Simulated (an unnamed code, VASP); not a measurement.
Sc5AlN6 in VASP and in the unnamed code

```
CELL_PARAMETERS angstrom
3.14712 0.00000 0.00000
-1.57356 2.72549 0.00000
0.00000 0.00000 15.36178
ATOMIC_POSITIONS crystal
Sc 0.33333 0.66667 0.82948
Sc 0.66667 0.33333 0.65874
Sc 0.33333 0.66667 0.34126
Sc 0.66667 0.33333 0.17052
Sc 0.00000 0.00000 0.00000
Al 0.00000 0.00000 0.50000
N 0.00000 0.00000 0.74416
N 0.33333 0.66667 0.57368
N 0.66667 0.33333 0.42632
N 0.00000 0.00000 0.25584
N 0.33333 0.66667 0.08527
N 0.66667 0.33333 0.91473
```

Alike in both runs: functional PBE; k mesh 12 × 12 × 4; occupations gaussian, width 0.01 eV; no spin polarisation.

The unnamed code relaxed the structure, and its values are those at the end. VASP's run is a single point on that final structure, the one shown.

|  | VASP | unnamed code |
| --- | --- | --- |
| version | VASP 6.6.1 | unnamed code |
| potentials or method | VASP PAW PBE potentials, release 64 (Sc_sv, Al, N) | scalar-relativistic, plane waves, PAW |
| plane-wave cutoff (eV) | 520 | 420 |
| valence electrons in the cell | 88 | 88 |

The unnamed code gave:

```
gap on the k mesh at the Fermi level (eV) : 0.14
least direct gap on the mesh (eV)         : 1.21
pressure (GPa)                            : 0.0
rms of the force components (eV/Å)        : 0.002
```

Question: Estimate VASP's values.

Answer: gap on the k mesh at the Fermi level (eV): 0.12; least direct gap on the mesh (eV): 1.19; pressure (GPa): 0.8; rms of the force components (eV/Å): 0.014.

Run times:

- unnamed code: 19 s of wall time on 4 threads of an Arm Neoverse V1, started by `dft run input.yaml --threads 4 --pin off --max-ram 8192MiB --backend cpu --events-out ev --progress --plain --runs-dir out`.

Each time is that of a single run on a host shared with other jobs, which can slow it. The unnamed code's time covers its whole relaxation, of 2 steps. The unnamed code was a development build.
